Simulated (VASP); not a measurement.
# MgSe in VASP: notebook

MgSe is run at these levels: PBE; tasks: single point.

Everything below comes from runs of VASP 6.6.1. Logs are shortened: lines on timing, memory, paths and dates and some standing lists are left out, and cuts for length are marked.

## (1) The cell of the first run

It takes space group Fm-3m (No. 225, cubic). Conventional cell: a = 5.511 Å, b = 5.511 Å, c = 5.511 Å, α = 90.00°, β = 90.00°, γ = 90.00°. Within 3.6 Å of Mg (site symmetry m-3m) lie 6 Se at 2.76 Å. Within 3.6 Å of Se (site symmetry m-3m) lie 6 Mg at 2.76 Å.

## (2) Single point, PBE

INCAR reads:

```
SYSTEM = MgSe
PREC = Accurate
ENCUT = 600
EDIFF = 1E-6
ISMEAR = 0
SIGMA = 0.1
LREAL = .False.
LASPH = .True.
NELM = 120
ALGO = Normal
ISIF = 2
LWAVE = .False.
LCHARG = .False.
GGA = PE
NBANDS = 11
GGA_COMPAT = .False.
```

KPOINTS reads:

```
regular mesh
0
Gamma
  6 6 6
  0 0 0
```

POSCAR reads:

```
MgSe
1.0
    0.0000000000      2.7554777053      2.7554777053
    2.7554777053      0.0000000000      2.7554777053
    2.7554777053      2.7554777053      0.0000000000
Mg Se
1 1
Direct
    0.5000000000      0.5000000000      0.5000000000
    0.0000000000      0.0000000000      0.0000000000
```

Potentials or basis: VASP PAW PBE potentials, release 64 (Mg, Se).

The run is started by

```sh
$ cat potpaw_PBE.64/Mg/POTCAR potpaw_PBE.64/Se/POTCAR > POTCAR
$ mpirun -np 1 vasp_std > vasp.out
```

OUTCAR:

```text
SYSTEM = MgSe
   PREC = Accurate
   ENCUT = 600
   EDIFF = 1E-6
   ISMEAR = 0
   LREAL = .False.
   LASPH = .True.
   NELM = 120
   ISIF = 2
   GGA = PE

 ion  position               nearest neighbor table
   1  0.500  0.500  0.500-   2 2.76   2 2.76   2 2.76   2 2.76   2 2.76   2 2.76
   2  0.000  0.000  0.000-   1 2.76   1 2.76   1 2.76   1 2.76   1 2.76   1 2.76

  LATTYP: Found a face centered cubic cell.
 ALAT       =     5.5109554106

  Lattice vectors:

 A1 = (   0.0000000000,   2.7554777053,   2.7554777053)
 A2 = (   2.7554777053,   0.0000000000,   2.7554777053)
 A3 = (   2.7554777053,   2.7554777053,   0.0000000000)

Analysis of symmetry for initial positions (statically):
=====================================================================
 Subroutine PRICEL returns:
 Original cell was already a primitive cell.

 Routine SETGRP: Setting up the symmetry group for a
 face centered cubic supercell.

 Subroutine GETGRP returns: Found 48 space group operations
 (whereof 48 operations were pure point group operations)
 out of a pool of 48 trial point group operations.

The static configuration has the point symmetry O_h .

Analysis of symmetry for dynamics (positions and initial velocities):
=====================================================================
 Subroutine PRICEL returns:
 Original cell was already a primitive cell.

 Routine SETGRP: Setting up the symmetry group for a
 face centered cubic supercell.

 Subroutine GETGRP returns: Found 48 space group operations
 (whereof 48 operations were pure point group operations)
 out of a pool of 48 trial point group operations.

The dynamic configuration has the point symmetry O_h .

 Subroutine INISYM returns: Found 48 space group operations
 (whereof 48 operations are pure point group operations),
 and found     1 'primitive' translations

----------------------------------------------------------------------------------------

                                     Primitive cell

  volume of cell :      41.8428

  direct lattice vectors                    reciprocal lattice vectors
     0.000000000  2.755477705  2.755477705    -0.181456739  0.181456739  0.181456739
     2.755477705  0.000000000  2.755477705     0.181456739 -0.181456739  0.181456739
     2.755477705  2.755477705  0.000000000     0.181456739  0.181456739 -0.181456739

  length of vectors
     3.896833942  3.896833942  3.896833942     0.314292292  0.314292292  0.314292292

  position of ions in fractional coordinates (direct lattice)
     0.500000000  0.500000000  0.500000000
     0.000000000  0.000000000  0.000000000

  ion indices of the primitive-cell ions
   primitive index   ion index
                 1           1
                 2           2

----------------------------------------------------------------------------------------

 KPOINTS: regular mesh

Automatic generation of k-mesh.
 Grid dimensions read from file:
 generate k-points for:    6    6    6

 Generating k-lattice:

  Cartesian coordinates                     Fractional coordinates (reciprocal lattice)
    -0.030242790  0.030242790  0.030242790     0.166666667  0.000000000  0.000000000
     0.030242790 -0.030242790  0.030242790     0.000000000  0.166666667  0.000000000
     0.030242790  0.030242790 -0.030242790     0.000000000  0.000000000  0.166666667

  Length of vectors
     0.052382049  0.052382049  0.052382049

  Shift w.r.t. Gamma in fractional coordinates (k-lattice)
     0.000000000  0.000000000  0.000000000

 Subroutine IBZKPT returns following result:
 ===========================================

 Found     16 irreducible k-points:

 Following reciprocal coordinates:
            Coordinates               Weight
  0.000000  0.000000  0.000000      1.000000
  0.166667  0.000000  0.000000      8.000000
  0.333333  0.000000  0.000000      8.000000
  0.500000  0.000000  0.000000      4.000000
  0.166667  0.166667  0.000000      6.000000
  0.333333  0.166667  0.000000     24.000000
[... 8 lines left out ...]
 -0.333333  0.333333  0.166667     24.000000
 -0.333333  0.500000  0.166667     12.000000
   k-points           NKPTS =     16   k-points in BZ     NKDIM =     16   number of bands    NBANDS=     11
   number of dos      NEDOS =    301   number of ions     NIONS =      2
   total plane-waves  NPLWV =  32768
   dimension x,y,z NGX =    32 NGY =   32 NGZ =   32
   dimension x,y,z NGXF=    64 NGYF=   64 NGZF=   64
   ions per type =               1   1
   NGX,Y,Z   is equivalent  to a cutoff of  13.65, 13.65, 13.65 a.u.
   NGXF,Y,Z  is equivalent  to a cutoff of  27.30, 27.30, 27.30 a.u.
 SYSTEM =  MgSe
   PREC   = accura    normal or accurate (medium, high low for compatibility)
   ISTART =      0    job   : 0-new  1-cont  2-samecut
   ICHARG =      2    charge: 1-file 2-atom 10-const
   ISPIN  =      1    spin polarized calculation?
   LNONCOLLINEAR =      F non collinear calculations
   LSORBIT =      F    spin-orbit coupling
   LASPH  =      T    aspherical Exc in radial PAW
   ENCUT  =  600.0 eV  44.10 Ry    6.64 a.u.   7.78  7.78  7.78*2*pi/ulx,y,z
   NELM   =    120;   NELMIN=  2; NELMDL= -5     # of ELM steps
   EDIFF  = 0.1E-05   stopping-criterion for ELM
   LREAL  =      F    real-space projection
   EDIFFG = 0.1E-04   stopping-criterion for IOM
   NSW    =      0    number of steps for IOM
   IBRION =     -1    ionic relax: 0-MD 1-quasi-New 2-CG
   NFREE  =      0    steps in history (QN), initial steepest desc. (CG)
   ISIF   =      2    stress and relaxation
   ISYM   =      2    0-nonsym 1-usesym 2-fastsym
   POTIM  = 0.5000    time-step for ionic-motion
   TEBEG  =    0.0;   TEEND  =   0.0 temperature during run
   PSTRESS=    0.0 pullay stress
   NELECT =       8.0000    total number of electrons
   NUPDOWN=      -1.0000    fix difference up-down
   EMIN   =  10.00;   EMAX   =-10.00  energy-range for DOS
   EFERMI =   0.00;   METHOD = LEGACY
   ISMEAR =     0;   SIGMA  =   0.10  broadening in eV -4-tet -1-fermi 0-gaus
   EFERMI_NEDOS =   21; number of points for ismear=-14 and -15
   IALGO  =     38    algorithm
   IMIX   =      4    mixing-type and parameters
     AMIX     =   0.40;   BMIX     =  1.00
     AMIX_MAG =   1.60;   BMIX_MAG =  1.00
  volume/ion in A,a.u.               =      20.92       141.18
  Fermi-wavevector in a.u.,A,eV,Ry     =   0.943115  1.782229 12.101915  0.889466
  Thomas-Fermi vector in A             =   2.070791
   LORBIT       =      0    0 simple, 1 ext, 2 COOP (PROOUT), +10 PAW based schemes
   GGA     = PE    functional components
   LHFCALC =     F    Hartree Fock is set to
   AEXX    =    0.0000 exact exchange contribution
   IVDW    =     0    specifies the selected vdW correction
   LEPSILON=     F    determine dielectric tensor
   LRPA    =     F    only Hartree local field effects (RPA)
 non-spin polarized calculation
 Gauss-broadening in eV      SIGMA  =   0.10
  energy-cutoff  :      600.00
  volume of cell :       41.84
 maximum number of plane-waves:      1411
   NGX = 15   NGY = 15   NGZ = 15

 number of electron       8.0000001 magnetization

 Free energy of the ion-electron system (eV)
  ---------------------------------------------------
  ext. energy  EPLUGINS =         0.00000000
  ---------------------------------------------------
  free energy    TOTEN  =        -7.48577128 eV

  energy without entropy =       -7.48577128  energy(sigma->0) =       -7.48577128

 E-fermi :   3.3924     XC(G=0):  -9.3565

 val. band max:        2.9588550028   @ k =   0.0000   0.0000   0.0000
 cond. band min:       4.7018058876   @ k =   0.5000   0.5000   0.0000
 fundamental gap:      1.7429508848
 Fermi energy:         3.3924001913

 k-point     1 :       0.0000    0.0000    0.0000
  band No.  band energies     occupation
      1      -9.8070      2.00000
      2       2.9589      2.00000
      3       2.9589      2.00000
      4       2.9589      2.00000
      5       5.3382      0.00000
      6      10.3785      0.00000
      7      10.3785      0.00000
      8      10.3785      0.00000
      9      12.8663      0.00000
     10      12.8663      0.00000
     11      13.8949      0.00000

 k-point     2 :       0.1667    0.0000    0.0000
  band No.  band energies     occupation
      1      -9.5888      2.00000
      2       1.1698      2.00000
      3       2.8018      2.00000
      4       2.8018      2.00000
      5       6.6683      0.00000
      6      10.0429      0.00000
      7      10.5152      0.00000
      8      10.5152      0.00000
      9      11.7881      0.00000
     10      11.7881      0.00000
     11      13.2776      0.00000

 k-point     3 :       0.3333    0.0000    0.0000
  band No.  band energies     occupation
      1      -9.0755      2.00000
      2      -0.9315      2.00000
      3       2.5314      2.00000
      4       2.5314      2.00000
      5       6.9045      0.00000
      6       9.4576      0.00000
      7       9.4576      0.00000
      8      11.2566      0.00000
      9      12.7828      0.00000
     10      13.6551      0.00000
     11      13.6551      0.00000

 k-point     4 :       0.5000    0.0000    0.0000
  band No.  band energies     occupation
      1      -8.7614      2.00000
      2      -1.8175      2.00000
      3       2.4129      2.00000
      4       2.4129      2.00000
      5       6.7434      0.00000
      6       9.0126      0.00000
      7       9.0126      0.00000
      8      11.3254      0.00000
      9      14.1828      0.00000
     10      16.6801      0.00000
     11      16.6801      0.00000

 k-point     5 :       0.1667    0.1667    0.0000
  band No.  band energies     occupation
      1      -9.5179      2.00000
      2       1.2541      2.00000
      3       2.4135      2.00000
      4       2.4135      2.00000
      5       7.2258      0.00000
      6       8.9604      0.00000
      7       9.8020      0.00000
      8      11.4449      0.00000
      9      11.4449      0.00000
     10      13.3130      0.00000
     11      14.9041      0.00000
[... 99 lines left out ...]
 k-point    13 :       0.5000    0.5000    0.0000
  band No.  band energies     occupation
      1      -8.4624      2.00000
      2      -1.1335      2.00000
      3       1.2500      2.00000
      4       1.2500      2.00000
      5       4.7018      0.00000
      6       7.0092      0.00000
      7      14.3897      0.00000
      8      14.8375      0.00000
      9      14.8375      0.00000
     10      15.4544      0.00000
     11      18.6738      0.00000

 k-point    14 :       0.5000    0.3333    0.1667
  band No.  band energies     occupation
      1      -8.7306      2.00000
      2      -0.7549      2.00000
      3       0.7758      2.00000
      4       1.7106      2.00000
      5       7.2545      0.00000
      6       9.1604      0.00000
      7       9.3747      0.00000
      8      11.9554      0.00000
      9      13.6526      0.00000
     10      16.1433      0.00000
     11      17.0504      0.00000

 k-point    15 :      -0.3333    0.3333    0.1667
  band No.  band energies     occupation
      1      -8.5196      2.00000
      2      -0.9393      2.00000
      3       0.2731      2.00000
      4       1.3373      2.00000
      5       7.4105      0.00000
      6       8.8706      0.00000
      7      11.1597      0.00000
      8      11.1747      0.00000
      9      13.8248      0.00000
     10      15.2419      0.00000
     11      17.9819      0.00000

 k-point    16 :      -0.3333    0.5000    0.1667
  band No.  band energies     occupation
      1      -8.4388      2.00000
      2      -0.7133      2.00000
      3       0.3979      2.00000
      4       0.6516      2.00000
      5       6.4443      0.00000
      6       8.7786      0.00000
      7      10.9989      0.00000
      8      12.3054      0.00000
      9      15.2528      0.00000
     10      16.5693      0.00000
     11      17.3085      0.00000

------------------------ aborting loop because EDIFF is reached ----------------------------------------

  FORCE on cell =-STRESS in cart. coord.  units (eV):
  Direction    XX          YY          ZZ          XY          YZ          ZX
  --------------------------------------------------------------------------------------
  -------------------------------------------------------------------------------------
  Total       -0.0480241     -0.0480241     -0.0480241      0.0000000      0.0000000     -0.0000000
  in kB       -1.8388612     -1.8388612     -1.8388612      0.0000000      0.0000000     -0.0000000
  external PRESSURE =      -1.8388612 kB  Pullay stress =       0.0000000 kB

 VOLUME and BASIS-vectors are now :
 -----------------------------------------------------------------------------
  energy-cutoff  :      600.00
  volume of cell :       41.84
      direct lattice vectors                 reciprocal lattice vectors
     0.000000000  2.755477705  2.755477705    -0.181456739  0.181456739  0.181456739
     2.755477705  0.000000000  2.755477705     0.181456739 -0.181456739  0.181456739
     2.755477705  2.755477705  0.000000000     0.181456739  0.181456739 -0.181456739

 POSITION                                       TOTAL-FORCE (eV/Angst)
 -----------------------------------------------------------------------------------
      2.75548      2.75548      2.75548        -0.000000     -0.000000     -0.000000
      0.00000      0.00000      0.00000         0.000000      0.000000      0.000000
 -----------------------------------------------------------------------------------
    total drift:                                0.000000     -0.000000     -0.000000

  FREE ENERGIE OF THE ION-ELECTRON SYSTEM (eV)
  ---------------------------------------------------
  free  energy   TOTEN  =        -7.4857712768 eV

  energy  without entropy=       -7.4857712768  energy(sigma->0) =       -7.48577128
```

Wall time 7.9 s (1 thread of Intel Xeon Platinum 8559C (Emerald Rapids), shared host); peak memory 0.17 GiB.

Results:

```
Free energy            : -7.4858 eV
Pressure               : -0.2 GPa
Band gap on the k mesh : 1.74 eV, indirect (least direct gap 2.38 eV)
```

A k mesh can miss the band edges.

## (3) Single point, PBE

INCAR reads:

```
ALGO     = Normal         # electronic algorithm
EDIFF    = 1E-6           # SCF threshold, eV
ENCUT    = 600            # plane-wave cutoff, eV
GGA      = PE             # functional
GGA_COMPAT= F            
ISIF     = 2              # what is computed and relaxed
ISMEAR   = 0              # smearing method
LASPH    = T              # aspherical terms in the spheres
LCHARG   = F              # write CHGCAR
LREAL    = F              # projectors in reciprocal space
LWAVE    = F              # write WAVECAR
NBANDS   = 11             # bands
NELM     = 120            # most SCF steps
PREC     = Accurate       # precision mode
SIGMA    = 0.15           # smearing width, eV
```

KPOINTS reads:

```
k-points
0
Gamma
  5 5 5
```

POSCAR reads:

```
MgSe
1.0
   -1.9472761703      1.9472761703      2.7587043765
    1.9472761703     -1.9472761703      2.7587043765
    1.9472761703      1.9472761703     -2.7587043765
Mg Se
1 1
Direct
   -0.0431589156     -0.0431589156      0.0000000000
    0.4571589156      0.4571589156      0.0000000000
```

Potentials or basis: VASP PAW PBE potentials, release 64 (Mg, Se).

The run is started by

```sh
$ cat potpaw_PBE.64/Mg/POTCAR potpaw_PBE.64/Se/POTCAR > POTCAR
$ mpirun -np 1 vasp_std > vasp.out
```

Run time: 7.7 s. Hardware: 1 thread of Intel Xeon Platinum 8559C (Emerald Rapids), shared host; peak memory 0.17 GiB.

Results (log left out):

- Free energy: -7.4731 eV
- Pressure: -0.1 GPa
- Largest force: 0.003 eV/Å
- Band gap on the k mesh: 2.13 eV, indirect (least direct gap 2.37 eV)

Forces in eV/Å, atoms in the order of the input:
```
Mg   0.000  0.000  0.003
Se   0.000  0.000 -0.003
```

Stress tensor (GPa, compression positive):
```
-0.06  0.00  0.00
 0.00 -0.06  0.00
 0.00  0.00 -0.20
```

Levels at points of the mesh, in eV from the valence-band top:
```
           k point  band 2  band 3  band 4  band 5  band 6  band 7
(0.00, 0.00, 0.00)   -0.01   -0.01    0.00    2.37    7.40    7.41
```

Caveat: the k points lie up to 0.46 Å⁻¹ apart.

## (4) Single point, PBE

This run uses another cell than the first one, of 20.85 Å³/atom, 0.997 times its volume.

INCAR reads:

```
  PREC = Accurate
  ENCUT = 600
  EDIFF = 1E-6
  ISMEAR = 0
  SIGMA = 0.15
  LREAL = F
  LASPH = T
  NELM = 120
  ALGO = Normal
  ISIF = 2
  LWAVE = F
  LCHARG = T
  GGA = PE
  LELF = T
  LVHAR = T
  NBANDS = 11
  GGA_COMPAT = F
```

KPOINTS reads:

```
regular mesh
0
Gamma
  5 5 5
```

POSCAR reads:

```
MgSe
1.0
    0.0000000000      2.7599090905      2.7599439895
    2.7373640476      0.0000000000      2.7599439895
    2.7373640476      2.7599090905      0.0000000000
Mg Se
1 1
Direct
    0.0000000000      0.0000000000      0.0000000000
    0.5000000000      0.5000000000      0.5000000000
```

The run is started by

```sh
$ cat potpaw_PBE.64/Mg/POTCAR potpaw_PBE.64/Se/POTCAR > POTCAR
$ mpirun -np 1 vasp_std > vasp.out
```

Run time: 14 s. Hardware: 1 thread of Intel Xeon 6975P-C (Granite Rapids), shared host; peak memory 0.17 GiB.

The run converged. Its results:

```yaml
Free_energy: -7.4727 eV
Pressure: 0.1 GPa
Band_gap_on_the_k_mesh: 2.12 eV, indirect (least direct gap 2.38 eV)
```

Stress tensor (GPa, compression positive):
```
 0.55  0.00  0.00
 0.00 -0.12  0.00
 0.00  0.00 -0.12
```

Levels at points of the mesh, in eV from the valence-band top:
| k point | band 2 | band 3 | band 4 | band 5 | band 6 | band 7 |
| --- | --- | --- | --- | --- | --- | --- |
| (0.00, 0.00, 0.00) | -0.04 | 0.00 | 0.00 | 2.38 | 7.37 | 7.37 |

A k mesh can miss the band edges. As with any semilocal functional, this PBE gap is likely too small.

## (5) Overview

```tsv
cell	k mesh	smearing	gap on the mesh (eV)	pressure (GPa)
a = 3.897 Å, angles 60.0°, 2 atoms	6 × 6 × 6	gaussian 0.1 eV	1.74	-0.2
a = 3.898 Å, angles 120.1, 120.1, 89.9°, 2 atoms	5 × 5 × 5	gaussian 0.15 eV	2.13	-0.1
a = 3.903, b = 3.887, c = 3.887 Å, angles 60.3, 59.9, 59.9°, 2 atoms	5 × 5 × 5	gaussian 0.15 eV	2.12	0.1
```

Alike in all rows: task single point; level PBE; potentials or basis VASP PAW PBE potentials, release 64 (Mg, Se); no spin polarisation; cutoff (eV) 600.

Caveats: some runs use coarse meshes.

Absolute energies hang on the potentials; compare differences alone.
